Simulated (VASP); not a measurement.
# HfSi3O8 (Pmm2) in VASP: a series of runs

HfSi3O8 is run at these levels: PBEsol, PBE, r2SCAN; tasks: single point.

All numbers are computed with VASP 6.6.1; they aren't measurements. Logs are shortened: lines on timing, memory, paths and dates and some standing lists are left out, and cuts for length are marked.

### Step 1. The cell of the first run

It takes space group Pmm2 (No. 25, orthorhombic). The conventional cell has a = 3.508 Å, b = 5.763 Å, c = 5.822 Å, α = 90.00°, β = 90.00°, γ = 90.00°. Within 2.2 Å of Si (site symmetry mm2) lie 6 O at 1.65 to 2.02 Å. Si (site symmetry m) has 6 O at 1.66 to 2.12 Å within 2.2 Å. Within 2.2 Å of O (site symmetry m) lie 1 Si at 1.65 Å and 1 Hf at 1.89 Å. O (site symmetry mm2) has 2 Si at 1.66 Å within 2.2 Å. Within 2.5 Å of O (site symmetry mm2) lie 4 Si at 1.83 to 2.12 Å and 5 O at 2.43 to 2.44 Å. O (site symmetry m) has 3 Si at 1.85 to 2.02 Å and 1 Hf at 2.35 Å and 4 O at 2.43 to 2.47 Å within 2.5 Å. O (site symmetry mm2) has 2 Si at 1.74 Å and 1 O at 2.34 Å within 2.4 Å. Within 2.7 Å of O (site symmetry mm2) lie 2 Hf at 2.00 Å and 2 Si at 2.02 Å and 5 O at 2.34 to 2.47 Å.

### Step 2. Single point, PBEsol

Input file INCAR:

```
SYSTEM = HfSi3O8
ALGO     = Normal         ! electronic algorithm
EDIFF    = 1E-6           ! SCF threshold, eV
ENCUT    = 520            ! plane-wave cutoff, eV
GGA      = PS             ! functional
ISIF     = 2              ! what is computed and relaxed
ISMEAR   = -1             ! smearing method
LASPH    = .True.         ! aspherical terms in the spheres
LCHARG   = .False.        ! write CHGCAR
LREAL    = .False.        ! projectors in reciprocal space
LWAVE    = .False.        ! write WAVECAR
NBANDS   = 47             ! bands
NELM     = 100            ! most SCF steps
PREC     = Accurate       ! precision mode
SIGMA    = 0.02           ! smearing width, eV
```

Input file KPOINTS:

```
k-points
0
Gamma
  6 4 4
  0 0 0
```

Input file POSCAR:

```
HfSi3O8
1.0
    3.5081276692      0.0000000000      0.0000000000
    0.0000000000      5.7628236908      0.0000000000
    0.0000000000      0.0000000000      5.8217087699
Si O Hf
3 8 1
Direct
    0.5000000000      0.0000000000      0.5810904072
    0.0000000000      0.7535014159     -0.0621459778
    0.0000000000      0.2464985841     -0.0621459778
    0.5000000000      0.7920577634      0.3873529517
    0.0000000000      0.0000000000      0.0868791631
    0.0000000000      0.0000000000      0.6685059126
    0.5000000000      0.7653572053      0.8397245628
    0.5000000000      0.2079422366      0.3873529517
    0.0000000000      0.5000000000      0.1009704381
    0.0000000000      0.5000000000      0.6994405397
    0.5000000000      0.2346427947      0.8397245628
    0.5000000000      0.5000000000      0.5332504660
```

Potentials or basis: VASP PAW PBE potentials, release 64 (Si, O, Hf_pv).

Launch:

```
> cat potpaw_PBE.64/Si/POTCAR potpaw_PBE.64/O/POTCAR potpaw_PBE.64/Hf_pv/POTCAR > POTCAR
> mpirun -np 1 vasp_std > vasp.out
```

OUTCAR:

```text
SYSTEM = HfSi3O8
   EDIFF = 1E-6
   ENCUT = 520
   GGA = PS
   ISIF = 2
   ISMEAR = -1
   LASPH = .True.
   LREAL = .False.
   NELM = 100
   PREC = Accurate

 ion  position               nearest neighbor table
   1  0.500  0.000  0.581-   4 1.65   8 1.65   6 1.83   6 1.83  11 2.02   7 2.02  12 2.89  12 2.89
                             2 3.07   2 3.07   3 3.07   3 3.07
   2  0.000  0.754  0.938-   5 1.66   9 1.74   7 1.85   7 1.85  10 2.02   6 2.12   3 2.84   3 2.92
                             1 3.07   1 3.07  12 3.28  12 3.28
   3  0.000  0.246  0.938-   5 1.66   9 1.74  11 1.85  11 1.85  10 2.02   6 2.12   2 2.84   2 2.92
                             1 3.07   1 3.07  12 3.28  12 3.28
   4  0.500  0.792  0.387-   1 1.65  12 1.89
   5  0.000  0.000  0.087-   2 1.66   3 1.66
   6  0.000  0.000  0.669-   1 1.83   1 1.83   3 2.12   2 2.12
   7  0.500  0.765  0.840-   2 1.85   2 1.85   1 2.02  12 2.35
   8  0.500  0.208  0.387-   1 1.65  12 1.89
   9  0.000  0.500  0.101-   2 1.74   3 1.74
  10  0.000  0.500  0.699-  12 2.00  12 2.00   2 2.02   3 2.02
  11  0.500  0.235  0.840-   3 1.85   3 1.85   1 2.02  12 2.35
  12  0.500  0.500  0.533-   4 1.89   8 1.89  10 2.00  10 2.00  11 2.35   7 2.35   1 2.89   1 2.89
                             3 3.28   2 3.28   3 3.28   2 3.28

  LATTYP: Found a simple orthorhombic cell.
 ALAT       =     3.5081276692
 B/A-ratio  =     1.6427063762
 C/A-ratio  =     1.6594917058

  Lattice vectors:

 A1 = (   3.5081276692,   0.0000000000,   0.0000000000)
 A2 = (   0.0000000000,   5.7628236908,   0.0000000000)
 A3 = (   0.0000000000,   0.0000000000,   5.8217087699)

Analysis of symmetry for initial positions (statically):
=====================================================================
 Subroutine PRICEL returns:
 Original cell was already a primitive cell.

 Routine SETGRP: Setting up the symmetry group for a
 simple orthorhombic supercell.

 Subroutine GETGRP returns: Found  4 space group operations
 (whereof  4 operations were pure point group operations)
 out of a pool of  8 trial point group operations.

The static configuration has the point symmetry C_2v.

Analysis of symmetry for dynamics (positions and initial velocities):
=====================================================================
 Subroutine PRICEL returns:
 Original cell was already a primitive cell.

 Routine SETGRP: Setting up the symmetry group for a
 simple orthorhombic supercell.

 Subroutine GETGRP returns: Found  4 space group operations
 (whereof  4 operations were pure point group operations)
 out of a pool of  8 trial point group operations.

The dynamic configuration has the point symmetry C_2v.

 Subroutine INISYM returns: Found  4 space group operations
 (whereof  4 operations are pure point group operations),
 and found     1 'primitive' translations

----------------------------------------------------------------------------------------

                                     Primitive cell

  volume of cell :     117.6959

  direct lattice vectors                    reciprocal lattice vectors
     3.508127669  0.000000000  0.000000000     0.285052340  0.000000000  0.000000000
     0.000000000  5.762823691  0.000000000     0.000000000  0.173526044  0.000000000
     0.000000000  0.000000000  5.821708770     0.000000000  0.000000000  0.171770873

  length of vectors
     3.508127669  5.762823691  5.821708770     0.285052340  0.173526044  0.171770873

  position of ions in fractional coordinates (direct lattice)
     0.500000000  0.000000000  0.581090407
     0.000000000  0.753501416  0.937854022
     0.000000000  0.246498584  0.937854022
     0.500000000  0.792057763  0.387352952
     0.000000000  0.000000000  0.086879163
     0.000000000  0.000000000  0.668505913
     0.500000000  0.765357205  0.839724563
     0.500000000  0.207942237  0.387352952
     0.000000000  0.500000000  0.100970438
     0.000000000  0.500000000  0.699440540
     0.500000000  0.234642795  0.839724563
     0.500000000  0.500000000  0.533250466

  ion indices of the primitive-cell ions
   primitive index   ion index
                 1           1
                 2           2
                 3           3
                 4           4
                 5           5
                 6           6
                 7           7
                 8           8
                 9           9
                10          10
                11          11
                12          12

----------------------------------------------------------------------------------------

 KPOINTS: k-points

Automatic generation of k-mesh.
 Grid dimensions read from file:
 generate k-points for:    6    4    4

 Generating k-lattice:

  Cartesian coordinates                     Fractional coordinates (reciprocal lattice)
     0.047508723  0.000000000  0.000000000     0.166666667  0.000000000  0.000000000
     0.000000000  0.043381511  0.000000000     0.000000000  0.250000000  0.000000000
     0.000000000  0.000000000  0.042942718     0.000000000  0.000000000  0.250000000

  Length of vectors
     0.047508723  0.043381511  0.042942718

  Shift w.r.t. Gamma in fractional coordinates (k-lattice)
     0.000000000  0.000000000  0.000000000

 Subroutine IBZKPT returns following result:
 ===========================================

 Found     36 irreducible k-points:

 Following reciprocal coordinates:
            Coordinates               Weight
  0.000000  0.000000  0.000000      1.000000
  0.166667  0.000000  0.000000      2.000000
  0.333333  0.000000  0.000000      2.000000
  0.500000  0.000000  0.000000      1.000000
  0.000000  0.250000  0.000000      2.000000
  0.166667  0.250000  0.000000      4.000000
[... 16 lines left out ...]
  0.333333  0.500000  0.250000      4.000000
  0.500000  0.500000  0.250000      2.000000
 [... further k-points ...]
   k-points           NKPTS =     36   k-points in BZ     NKDIM =     36   number of bands    NBANDS=     47
   number of dos      NEDOS =    301   number of ions     NIONS =     12
   total plane-waves  NPLWV =  64512
   dimension x,y,z NGX =    28 NGY =   48 NGZ =   48
   dimension x,y,z NGXF=    56 NGYF=   96 NGZF=   96
   ions per type =               3   8   1
   NGX,Y,Z   is equivalent  to a cutoff of  13.27, 13.85, 13.71 a.u.
   NGXF,Y,Z  is equivalent  to a cutoff of  26.54, 27.69, 27.41 a.u.
 SYSTEM =  HfSi3O8
   PREC   = accura    normal or accurate (medium, high low for compatibility)
   ISTART =      0    job   : 0-new  1-cont  2-samecut
   ICHARG =      2    charge: 1-file 2-atom 10-const
   ISPIN  =      1    spin polarized calculation?
   LNONCOLLINEAR =      F non collinear calculations
   LSORBIT =      F    spin-orbit coupling
   LASPH  =      T    aspherical Exc in radial PAW
   ENCUT  =  520.0 eV  38.22 Ry    6.18 a.u.   6.52 10.72 10.82*2*pi/ulx,y,z
   NELM   =    100;   NELMIN=  2; NELMDL= -5     # of ELM steps
   EDIFF  = 0.1E-05   stopping-criterion for ELM
   LREAL  =      F    real-space projection
   EDIFFG = 0.1E-04   stopping-criterion for IOM
   NSW    =      0    number of steps for IOM
   IBRION =     -1    ionic relax: 0-MD 1-quasi-New 2-CG
   NFREE  =      0    steps in history (QN), initial steepest desc. (CG)
   ISIF   =      2    stress and relaxation
   ISYM   =      2    0-nonsym 1-usesym 2-fastsym
   POTIM  = 0.5000    time-step for ionic-motion
   TEBEG  =    0.0;   TEEND  =   0.0 temperature during run
   PSTRESS=    0.0 pullay stress
   NELECT =      70.0000    total number of electrons
   NUPDOWN=      -1.0000    fix difference up-down
   EMIN   =  10.00;   EMAX   =-10.00  energy-range for DOS
   EFERMI =   0.00;   METHOD = LEGACY
   ISMEAR =    -1;   SIGMA  =   0.02  broadening in eV -4-tet -1-fermi 0-gaus
   EFERMI_NEDOS =   21; number of points for ismear=-14 and -15
   IALGO  =     38    algorithm
   IMIX   =      4    mixing-type and parameters
     AMIX     =   0.40;   BMIX     =  1.00
     AMIX_MAG =   1.60;   BMIX_MAG =  1.00
  volume/ion in A,a.u.               =       9.81        66.19
  Fermi-wavevector in a.u.,A,eV,Ry     =   1.376746  2.601672 25.788879  1.895429
  Thomas-Fermi vector in A             =   2.501962
   LORBIT       =      0    0 simple, 1 ext, 2 COOP (PROOUT), +10 PAW based schemes
   GGA     = PS    functional components
   LHFCALC =     F    Hartree Fock is set to
   AEXX    =    0.0000 exact exchange contribution
   IVDW    =     0    specifies the selected vdW correction
   LEPSILON=     F    determine dielectric tensor
   LRPA    =     F    only Hartree local field effects (RPA)
 non-spin polarized calculation
  energy-cutoff  :      520.00
  volume of cell :      117.70
 maximum number of plane-waves:      3192
 NGX is ok and might be reduce to    28
   NGX = 13   NGY = 21   NGZ = 21

 number of electron      69.9999996 magnetization

 Free energy of the ion-electron system (eV)
  ---------------------------------------------------
  ext. energy  EPLUGINS =         0.00000000
  ---------------------------------------------------
  free energy    TOTEN  =      -101.10698033 eV

  energy without entropy =     -101.10698033  energy(sigma->0) =     -101.10698033

 E-fermi :   5.0475     XC(G=0): -11.5022

 val. band max:        4.5292079744   @ k =   0.3333   0.0000   0.5000
 cond. band min:       8.3407065919   @ k =   0.0000   0.0000   0.0000
 fundamental gap:      3.8114986175
 Fermi energy:         5.0475194879

 k-point     1 :       0.0000    0.0000    0.0000
  band No.  band energies     occupation
      1     -24.5434      2.00000
      2     -24.4503      2.00000
      3     -24.2957      2.00000
      4     -16.2152      2.00000
      5     -14.2650      2.00000
      6     -13.9351      2.00000
[... 39 lines left out ...]
     46      14.8555      0.00000
     47      15.1587      0.00000

 k-point     2 :       0.1667    0.0000    0.0000
  band No.  band energies     occupation
      1     -24.5376      2.00000
      2     -24.4796      2.00000
      3     -24.3577      2.00000
      4     -16.0014      2.00000
      5     -14.1574      2.00000
      6     -13.8540      2.00000
[... 39 lines left out ...]
     46      15.0201      0.00000
     47      15.2399      0.00000

 k-point     3 :       0.3333    0.0000    0.0000
  band No.  band energies     occupation
      1     -24.6360      2.00000
      2     -24.5259      2.00000
      3     -24.3746      2.00000
      4     -15.4037      2.00000
      5     -13.9555      2.00000
      6     -13.6806      2.00000
[... 39 lines left out ...]
     46      15.1991      0.00000
     47      15.5869      0.00000

 k-point     4 :       0.5000    0.0000    0.0000
  band No.  band energies     occupation
      1     -24.7250      2.00000
      2     -24.5200      2.00000
      3     -24.3681      2.00000
      4     -14.6332      2.00000
      5     -14.4174      2.00000
      6     -13.8080      2.00000
[... 939 lines left out ...]
     46      14.7832      0.00000
     47      14.9399      0.00000

 k-point    23 :       0.3333    0.5000    0.2500
  band No.  band energies     occupation
      1     -24.6357      2.00000
      2     -24.5334      2.00000
      3     -24.3744      2.00000
      4     -14.9984      2.00000
      5     -14.6150      2.00000
      6     -13.4665      2.00000
[... 39 lines left out ...]
     46      14.2774      0.00000
     47      15.0996      0.00000

 k-point    24 :       0.5000    0.5000    0.2500
  band No.  band energies     occupation
      1     -24.7246      2.00000
      2     -24.5272      2.00000
      3     -24.3679      2.00000
      4     -14.3120      2.00000
      5     -14.1861      2.00000
      6     -14.1182      2.00000
[... 39 lines left out ...]
     46      14.2380      0.00000
     47      14.9515      0.00000

 [... further k-points ...]

------------------------ aborting loop because EDIFF is reached ----------------------------------------

  FORCE on cell =-STRESS in cart. coord.  units (eV):
  Direction    XX          YY          ZZ          XY          YZ          ZX
  --------------------------------------------------------------------------------------
  -------------------------------------------------------------------------------------
  Total       -0.1907693      0.2468404     -0.3079258      0.0000000      0.0000000      0.0000000
  in kB       -2.5969162      3.3602037     -4.1917507      0.0000000      0.0000000      0.0000000
  external PRESSURE =      -1.1428211 kB  Pullay stress =       0.0000000 kB

 VOLUME and BASIS-vectors are now :
 -----------------------------------------------------------------------------
  energy-cutoff  :      520.00
  volume of cell :      117.70
      direct lattice vectors                 reciprocal lattice vectors
     3.508127669  0.000000000  0.000000000     0.285052340  0.000000000  0.000000000
     0.000000000  5.762823691  0.000000000     0.000000000  0.173526044  0.000000000
     0.000000000  0.000000000  5.821708770     0.000000000  0.000000000  0.171770873

 POSITION                                       TOTAL-FORCE (eV/Angst)
 -----------------------------------------------------------------------------------
      1.75406      0.00000      3.38294        -0.000000      0.000000      0.083518
      0.00000      4.34230      5.45991         0.000000     -0.045270     -0.005458
      0.00000      1.42053      5.45991        -0.000000      0.045270     -0.005458
      1.75406      4.56449      2.25506        -0.000000     -0.188989     -0.016496
      0.00000      0.00000      0.50579        -0.000000      0.000000      0.066344
      0.00000      0.00000      3.89185        -0.000000      0.000000      0.010832
      1.75406      4.41062      4.88863        -0.000000     -0.039450     -0.070206
      1.75406      1.19833      2.25506        -0.000000      0.188989     -0.016496
      0.00000      2.88141      0.58782        -0.000000      0.000000      0.053317
      0.00000      2.88141      4.07194        -0.000000      0.000000     -0.118253
      1.75406      1.35221      4.88863        -0.000000      0.039450     -0.070206
      1.75406      2.88141      3.10443        -0.000000      0.000000      0.088562
 -----------------------------------------------------------------------------------
    total drift:                                0.000000      0.000000     -0.000133

  FREE ENERGIE OF THE ION-ELECTRON SYSTEM (eV)
  ---------------------------------------------------
  free  energy   TOTEN  =      -101.1069803340 eV

  energy  without entropy=     -101.1069803340  energy(sigma->0) =     -101.10698033
```

Wall time 3.8 min (1 thread of Intel Xeon Platinum 8259CL at 2.50GHz (Skylake/Cascade Lake), shared host); peak memory 0.33 GiB.

Results:

- Free energy: -101.1070 eV
- Pressure: -0.1 GPa
- Largest force: 0.190 eV/Å
- Band gap on the k mesh: 3.81 eV (least direct gap 3.89 eV)

Forces in eV/Å, atoms in the order of the input:
```
Si   0.000  0.000  0.084
Si   0.000 -0.045 -0.005
Si   0.000  0.045 -0.005
O    0.000 -0.189 -0.016
O    0.000  0.000  0.066
O    0.000  0.000  0.011
O    0.000 -0.039 -0.070
O    0.000  0.189 -0.016
O    0.000  0.000  0.053
O    0.000  0.000 -0.118
O    0.000  0.039 -0.070
Hf   0.000  0.000  0.089
```

Stress tensor (GPa, compression positive):
```
-0.26  0.00  0.00
 0.00  0.34  0.00
 0.00  0.00 -0.42
```

Caveat: the PAW data sets were made with another functional, which shifts forces and pressure a little; spin-orbit coupling is left out, which moves the levels of the heavy elements. A k mesh can miss the band edges.

(Continued in part 2 of 2.)
